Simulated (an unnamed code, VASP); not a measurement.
One calculation of La3LuO2, two programs

INCAR

```
ALGO     = Normal         # electronic algorithm
EDIFF    = 1E-7           # SCF threshold, eV
EDIFFG   = -0.04          # ionic threshold
ENCUT    = 600            # plane-wave cutoff, eV
GGA      = PE             # functional
IBRION   = 2              # ionic algorithm
ISIF     = 3              # what is computed and relaxed
ISMEAR   = 0              # smearing method
LASPH    = T              # aspherical terms in the spheres
LCHARG   = F              # write CHGCAR
LREAL    = F              # projectors in reciprocal space
LWAVE    = F              # write WAVECAR
NELM     = 100            # most SCF steps
NSW      = 90             # ionic steps
PREC     = Accurate       # precision mode
SIGMA    = 0.1            # smearing width, eV
```

KPOINTS

```
k-points
0
Gamma
  4 4 4
```

POSCAR

```
La3LuO2
1.0
   -2.7859810800      3.2208594200      4.2047739100
    2.7859810800     -3.2208594200      4.2047739100
    2.7859810800      3.2208594200     -4.2047739100
La Lu O
3 1 2
Direct
    0.5000000000      0.0000000000      0.5000000000
    0.0000000000      0.5000000000      0.5000000000
    0.0000000000      0.0000000000      0.0000000000
    0.5000000000      0.5000000000      0.0000000000
    0.2375572400      0.2375572400      0.0000000000
    0.7624427600      0.7624427600      0.0000000000
```

Input for the unnamed code:

```yaml
crystal:
  lattice:
    - [-2.78598108, 3.22085942, 4.20477391]
    - [2.78598108, -3.22085942, 4.20477391]
    - [2.78598108, 3.22085942, -4.20477391]
  atoms:
    - { symbol: La, position: [0.5, 0.0, 0.5] }
    - { symbol: La, position: [0.0, 0.5, 0.5] }
    - { symbol: La, position: [0.0, 0.0, 0.0] }
    - { symbol: Lu, position: [0.5, 0.5, 0.0] }
    - { symbol: O, position: [0.23755724, 0.23755724, 0.0] }
    - { symbol: O, position: [0.76244276, 0.76244276, 0.0] }
basis:
  ecutwfc: 420
kpoints:
  mp_grid: { grid: [4, 4, 4] }
hamiltonian:
  xc: pbe
scf:
  occupations: { method: gaussian, width: 0.1 }
  lower_state_search: "off"
output:
  forces: true
  stress: true
  eigenvalues: true
relax:
  adjacent_minimum: "off"
  f_tol: 0.04
  max_steps: 70
  cell: { stress_tol: 0.4 }
```

Alike in both runs: task relaxation of cell and atoms; functional PBE; k mesh 4 × 4 × 4; occupations gaussian, width 0.1 eV; no spin polarisation.

|  | VASP | unnamed code |
| --- | --- | --- |
| version | VASP 6.6.1 | unnamed code |
| potentials or method | VASP PAW PBE potentials, release 64 (La, Lu, O) | scalar-relativistic, plane waves, PAW |
| plane-wave cutoff (eV) | 600 | 420 |
| valence electrons in the cell | 70 | 70 |

|  | VASP | unnamed code | unnamed code less VASP |
| --- | --- | --- | --- |
| gap on the k mesh at the Fermi level, each at its own relaxed structure (eV) | none | none | - |
| relaxed volume (Å³/atom) | 35.01 | 35.91 | +0.904 |
| relaxed length of the cell vector where the two differ most in proportion (Å) | 6.540 | 6.587 | +0.0467 |

A gap of «none» marks a metal or a gap that the smearing closes.

The k mesh is coarse, so the values compare programs but aren't converged. Spin-orbit coupling is off throughout. Noted on VASP's run: the volume moved by over 15 %.

Time and hardware:

|  | unnamed code | VASP |
| --- | --- | --- |
| wall time | 6.3 min | not given |
| run on | 1 thread | 1 core |
| processor | AMD EPYC (Zen 3) | AMD EPYC 9R45 (Zen 5) |
| launch command | `dft run input.yaml --threads 1 --pin off --max-ram 2560MiB --backend cpu --events-out ev --progress --plain --runs-dir out` | `mpirun -np 1 vasp_std > vasp.out` |

Each run was timed once on a host shared with other jobs, which can slow it. The unnamed code's time covers its whole relaxation, of 11 steps. The unnamed code was a development build. These times show the scale of the cost.
